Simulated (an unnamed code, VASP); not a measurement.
## C: VASP beside the unnamed code

```
C
1.0
     4.99422    0.00000    0.00000
     0.00000    2.49711    0.00000
     0.00000    0.00000   20.78003
C
16
Cartesian
  -0.5533 0.0019 7.4803
  3.0709 2.4994 7.4569
  2.5878 1.2509 8.1224
  -0.0880 1.2505 8.1599
  1.2689 1.2506 8.9307
  3.7129 1.2506 9.1979
  3.7122 2.4992 10.0292
  1.2704 2.4992 9.8637
  2.4737 0.0020 10.9198
  0.0315 0.0020 10.7540
  0.0308 1.2506 11.5854
  2.4753 1.2506 11.8529
  3.8322 1.2507 12.6239
  1.1562 1.2502 12.6607
  0.6732 0.0016 13.3263
  4.2975 0.0022 13.3033
```

Alike in both runs: functional LDA; k mesh 6 × 10 × 1; occupations gaussian, width 0.03 eV; no spin polarisation.

The unnamed code relaxed the structure, and its values are those at the end. VASP's run is a single point on that final structure, the one shown.

|  | VASP | unnamed code |
| --- | --- | --- |
| version | VASP 6.6.1 | unnamed code |
| potentials or method | VASP PAW LDA potentials, release 64 (C) | scalar-relativistic, plane waves, PAW |
| plane-wave cutoff (eV) | 520 | 420 |
| valence electrons in the cell | 64 | 64 |

The unnamed code gave:

```
gap on the k mesh at the Fermi level (eV) : 1.23
least direct gap on the mesh (eV)         : 1.82
rms of the force components (eV/Å)        : 0.003
```

Q: Which values does VASP return?

A: gap on the k mesh at the Fermi level (eV): 1.23; least direct gap on the mesh (eV): 1.82; rms of the force components (eV/Å): 0.031.

The unnamed code warns that its potentials were made for another functional, while VASP's fit it. LDA's correlation is that of Perdew and Zunger in VASP and of Perdew and Wang (1992) in the unnamed code. The unnamed code's warnings: displaced walk ended near start symmetry, relaxation start displaced, xc potential rough in thin density.

How long it took:

|  | VASP | unnamed code |
| --- | --- | --- |
| wall time | not given | 70 s |
| run on | 1 core | 4 threads |
| processor | virtual AMD Turin | Intel Xeon 6975P-C (Granite Rapids) |
| launch command | `mpirun -np 1 vasp_std > vasp.out` | `dft run input.yaml --threads 4 --pin off --max-ram 10240MiB --backend cpu --events-out ev --progress --plain --runs-dir out` |

Each time is that of a single run on a host shared with other jobs, which can slow it. The unnamed code's time covers its whole relaxation, of 9 steps. The unnamed code was a development build.
